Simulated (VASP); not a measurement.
# In (P6_3/mmc) in VASP: settings compared, part 2 of 2

VASP 6.6.1. Earlier steps stand in the parts before.

## Step 4: Relaxation of cell and atoms, PBEsol-based screened hybrid with 25 % exact exchange

This run uses another cell than the first one, of 26.54 Å³/atom.

POSCAR reads:

```
In
1.0
    3.3354847820      0.0000000000      0.0000000000
   -1.6677423910      2.8886145552      0.0000000000
    0.0000000000      0.0000000000      5.5091429200
In
2
Direct
    0.6666666667      0.3333333333      0.7500000000
    0.3333333333      0.6666666667      0.2500000000
```

INCAR.step1 reads:

```
SYSTEM = In
PREC     = Accurate       ! precision mode
ENCUT    = 600            ! plane-wave cutoff, eV
EDIFF    = 1E-5           ! SCF threshold, eV
ISMEAR   = -1             ! smearing method
SIGMA    = 0.05           ! smearing width, eV
LREAL    = .FALSE.        ! projectors in reciprocal space
LASPH    = .TRUE.         ! aspherical terms in the spheres
NELM     = 80             ! most SCF steps
ALGO     = Normal         ! electronic algorithm
LWAVE    = .TRUE.         ! write WAVECAR
LCHARG   = .FALSE.        ! write CHGCAR
GGA      = PE             ! functional
NBANDS   = 20             ! bands
```

INCAR.step2 reads:

```
SYSTEM = In
PREC     = Accurate       ! precision mode
ENCUT    = 600            ! plane-wave cutoff, eV
EDIFF    = 1E-7           ! SCF threshold, eV
ISMEAR   = -1             ! smearing method
SIGMA    = 0.05           ! smearing width, eV
LREAL    = .FALSE.        ! projectors in reciprocal space
LASPH    = .TRUE.         ! aspherical terms in the spheres
NELM     = 80             ! most SCF steps
ALGO     = Normal         ! electronic algorithm
ISIF     = 3              ! what is computed and relaxed
LWAVE    = .FALSE.        ! write WAVECAR
LCHARG   = .FALSE.        ! write CHGCAR
GGA      = PS             ! functional
LHFCALC  = .TRUE.         ! exact exchange
AEXX     = 0.25           ! exact-exchange fraction
HFSCREEN = 0.207          ! screening, 1/A
PRECFOCK = Normal       
IBRION   = 2              ! ionic algorithm
NSW      = 60             ! ionic steps
EDIFFG   = -0.01          ! ionic threshold
ISTART   = 1
```

KPOINTS reads:

```
regular mesh
0
G
  5 5 3
  0 0 0
```

Potentials or basis: VASP PAW PBE potentials, release 64 (In_d).

Run with:

```bash
$ cat potpaw_PBE.64/In_d/POTCAR > POTCAR
$ cp INCAR.step1 INCAR
$ mpirun -np 1 vasp_std > vasp.out
$ cp INCAR.step2 INCAR
$ mpirun -np 1 vasp_std > vasp.out
```

OUTCAR:

```text
SYSTEM = In
   PREC = Accurate
   ENCUT = 600
   EDIFF = 1E-7
   ISMEAR = -1
   LREAL = .FALSE.
   LASPH = .TRUE.
   NELM = 80
   ISIF = 3
   GGA = PS
   LHFCALC = .TRUE.
   AEXX = 0.25
   HFSCREEN = 0.207
   PRECFOCK = Normal
   IBRION = 2
   NSW = 60
   EDIFFG = -0.01
   ISTART = 1

 ion  position               nearest neighbor table
   1  0.667  0.333  0.750-   2 3.36   2 3.36   2 3.36   2 3.36   2 3.36   2 3.36
   2  0.333  0.667  0.250-   1 3.36   1 3.36   1 3.36   1 3.36   1 3.36   1 3.36

  LATTYP: Found a hexagonal cell.
 ALAT       =     3.3354847820
 C/A-ratio  =     1.6516768266

  Lattice vectors:

 A1 = (   3.3354847820,   0.0000000000,   0.0000000000)
[... 178 lines left out ...]
  Direction    XX          YY          ZZ          XY          YZ          ZX
  --------------------------------------------------------------------------------------
  -------------------------------------------------------------------------------------
  Total       -0.6440889     -0.6440889     -0.4425604     -0.0000000      0.0000000      0.0000000
  in kB      -19.4412335    -19.4412335    -13.3582806     -0.0000000      0.0000000      0.0000000
  external PRESSURE =     -17.4135825 kB  Pullay stress =       0.0000000 kB
[... 131 lines left out ...]
--------------------------------------- Ionic step        5  -------------------------------------------

 number of electron      25.9999996 magnetization

 Free energy of the ion-electron system (eV)
  ---------------------------------------------------
  ext. energy  EPLUGINS =         0.00000000
  ---------------------------------------------------
  free energy    TOTEN  =        -6.42163617 eV

  energy without entropy =       -6.41112849  energy(sigma->0) =       -6.41638233

 E-fermi :   7.8782     XC(G=0):  -8.6834

 val. band max:        7.8430895718   @ k =   0.4000   0.0000   0.3333
 cond. band min:       8.1579277585   @ k =   0.0000   0.0000   0.3333
 fundamental gap:      0.3148381867
 Fermi energy:         7.8782383886

 k-point     1 :       0.0000    0.0000    0.0000
  band No.  band energies     occupation
      1      -9.0819      2.00000
      2      -9.0123      2.00000
      3      -8.9844      2.00000
      4      -8.9844      2.00000
      5      -8.9542      2.00000
      6      -8.9542      2.00000
[... 218 lines left out ...]
  FREE ENERGIE OF THE ION-ELECTRON SYSTEM (eV)
  ---------------------------------------------------
  free  energy   TOTEN  =        -6.4216361669 eV

  energy  without entropy=       -6.4111284902  energy(sigma->0) =       -6.41638233

 reached required accuracy - stopping structural energy minimisation
```

OSZICAR.step1:

```text
N       E                     dE             d eps       ncg     rms          rms(c)
DAV:   1     0.219734624194E+03    0.21973E+03   -0.14225E+04   408   0.201E+03
DAV:   2     0.118263539808E+02   -0.20791E+03   -0.20400E+03   404   0.399E+02
DAV:   3    -0.467681252978E+01   -0.16503E+02   -0.16372E+02   480   0.126E+02
DAV:   4    -0.515653980365E+01   -0.47973E+00   -0.47944E+00   472   0.232E+01
DAV:   5    -0.518694977059E+01   -0.30410E-01   -0.30409E-01   604   0.476E+00    0.321E+00
DAV:   6    -0.514153559146E+01    0.45414E-01   -0.80811E-02   552   0.468E+00    0.151E+00
DAV:   7    -0.513258860681E+01    0.89470E-02   -0.24486E-02   544   0.231E+00    0.349E-01
DAV:   8    -0.513201284133E+01    0.57577E-03   -0.17969E-03   508   0.555E-01    0.377E-02
DAV:   9    -0.513202924358E+01   -0.16402E-04   -0.46215E-05   468   0.517E-02    0.191E-02
DAV:  10    -0.513203566371E+01   -0.64201E-05   -0.88213E-06   228   0.438E-02
   1 F= -.51320357E+01 E0= -.51267289E+01  d E =-.106135E-01
```

Run time: 2.3 h. Hardware: 1 thread of Oxide Virtual Turin-like, shared host; peak memory 0.27 GiB.

Results:

| Property | Result |
| --- | --- |
| Free energy | -6.4216 eV |
| Relaxed volume | 25.49 Å³/atom |
| Relaxed cell | a = 3.288 Å, b = 3.288 Å, c = 5.447 Å, α = 90.00°, β = 90.00°, γ = 120.00° |
| Space group after relaxing (to 0.1 Å) | P6_3/mmc (No. 194) |
| Energy gained by relaxing | 6.0 meV/atom |
| Ionic steps | 5 |
| Pressure after relaxing | 0.0 GPa |
| Band gap on the k mesh | zero (bands 13 and 14 overlap by 2.54 eV) |

The path:
| step | energy change (eV) | largest force (eV/Å) | pressure (GPa) | volume (Å³) |
| --- | --- | --- | --- | --- |
| 1 | 0.0000 | 0.0000 | -1.74 | 53.08 |
| 2 | -0.0121 | 0.0000 | 0.05 | 50.89 |
| 3 | -0.0121 | 0.0000 | 0.00 | 50.97 |
| 4 | -0.0121 | 0.0000 | -0.04 | 51.01 |
| 5 | -0.0121 | 0.0000 | -0.03 | 50.99 |

Final structure:
```cif
data_structure
_symmetry_space_group_name_H-M 'P 1'
_symmetry_Int_Tables_number 1
_cell_length_a 3.2876
_cell_length_b 3.2876
_cell_length_c 5.4472
_cell_angle_alpha 90.000
_cell_angle_beta 90.000
_cell_angle_gamma 120.000
_cell_volume 50.99
loop_
_atom_site_label
_atom_site_type_symbol
_atom_site_fract_x
_atom_site_fract_y
_atom_site_fract_z
_atom_site_occupancy
In1 In 0.66667 0.33333 0.75000 1
In2 In 0.33333 0.66667 0.25000 1
```

Levels at points of the mesh, in eV from the Fermi level:
```csv
k point,band 10,band 11,band 12,band 13,band 14,band 15,band 16,band 17
"(0.00, 0.00, 0.00)",-16.54,-11.25,-5.25,-4.24,9.31,9.31,11.20,11.20
```

Caveat: the k points lie up to 0.44 Å⁻¹ apart in the final cell, too coarse for converged energies and pressures of a metal; the PAW data sets were made with another functional, which shifts forces and pressure a little; spin-orbit coupling is left out, which moves the levels of the heavy elements.

## Step 5: Summary

| task | level | spin | cell | k mesh | cutoff (eV) | smearing | grid for exact exchange (PRECFOCK) | share of exact exchange | screening parameter | pressure (GPa) | moment (μB) | relaxed volume (Å³/atom) |
| --- | --- | --- | --- | --- | --- | --- | --- | --- | --- | --- | --- | --- |
| single point | RPBE | non-collinear, zero start, SOC | a = 3.426, b = 3.426, c = 5.634 Å, angles 90.0, 90.0, 120.0°, 2 atoms | 7 × 7 × 4 | 520 | methfessel-paxton 0.2 eV | - | - | - | 0.0 | 0.00 | - |
| relaxation of cell and atoms | RPBE | non-collinear, zero start, SOC | relaxed from a = 3.335, b = 3.335, c = 5.509 Å, angles 90.0, 90.0, 120.0°, 2 atoms | 7 × 7 × 4 | 600 | methfessel-paxton 0.2 eV | - | - | - | 0.0 | 0.00 | 28.66 |
| relaxation of cell and atoms | PBEsol-based screened hybrid with 25 % exact exchange | off | relaxed from a = 3.335, b = 3.335, c = 5.509 Å, angles 90.0, 90.0, 120.0°, 2 atoms | 5 × 5 × 3 | 600 | fermi-dirac 0.05 eV | Normal | 0.25 | 0.207 1/Å | 0.0 | - | 25.49 |

Alike in all rows: potentials or basis VASP PAW PBE potentials, release 64 (In_d).

Caveats: some runs use coarse meshes; the PAW data sets were made with another functional, which shifts forces and pressure a little; spin-orbit coupling is left out, which moves the levels of the heavy elements (at least some runs).

Absolute energies hang on the potentials; compare differences alone.

The gap in the log of VASP goes by the Fermi energy; the results here count the filled bands.